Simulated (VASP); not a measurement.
## C: single point with PBEsol+D3(BJ)

The system is C.

```
CELL_PARAMETERS angstrom
2.45801 -0.24580 0.00000
-1.44187 2.25160 0.00000
0.00000 0.00000 7.04066
ATOMIC_POSITIONS crystal
C 0.00000 0.00000 0.00250
C 0.00000 0.00000 0.50250
C 0.33333 0.66667 0.00250
C 0.66667 0.33333 0.50250
```

This cell differs from its parent crystal: engineering shear strain xy -0.2000, normal strain along z +0.0700.

```
Program                : VASP 6.6.1
Task                   : single point
Functional             : PBEsol
Dispersion             : D3(BJ)
Potentials or basis    : VASP PAW PBE potentials, release 64 (C)
Cutoff                 : 520 eV
k mesh                 : 18 × 18 × 6
Occupations            : gaussian, width 0.15 eV
Spin                   : no spin polarisation
Dipole correction      : no
Further INCAR settings : ALGO = Normal; EDIFF = 1e-06; NBANDS = 16
```

```
Pressure                   : 15.5 GPa
Largest force              : 3.165 eV/Å
Dispersion energy per atom : -0.098 eV
```

Forces on the atoms (eV/Å):
```
C    2.907  1.221  0.000
C   -2.907 -1.221  0.000
C   -2.919 -1.224  0.000
C    2.919  1.224  0.000
```

Stress tensor (GPa, compression positive):
```
24.86 90.53  0.00
90.53 23.07  0.00
 0.00  0.00 -1.54
```

It took 8.8 min on 1 thread of Intel Xeon 8259CL, on a shared host, peak memory 0.38 GiB.

Caveat: the cell differs from its parent crystal (engineering shear strain xy -0.2000, normal strain along z +0.0700); the stress differs along the axes, from -2 to 25 GPa; the PAW data sets were made with another functional, which shifts forces and pressure a little.
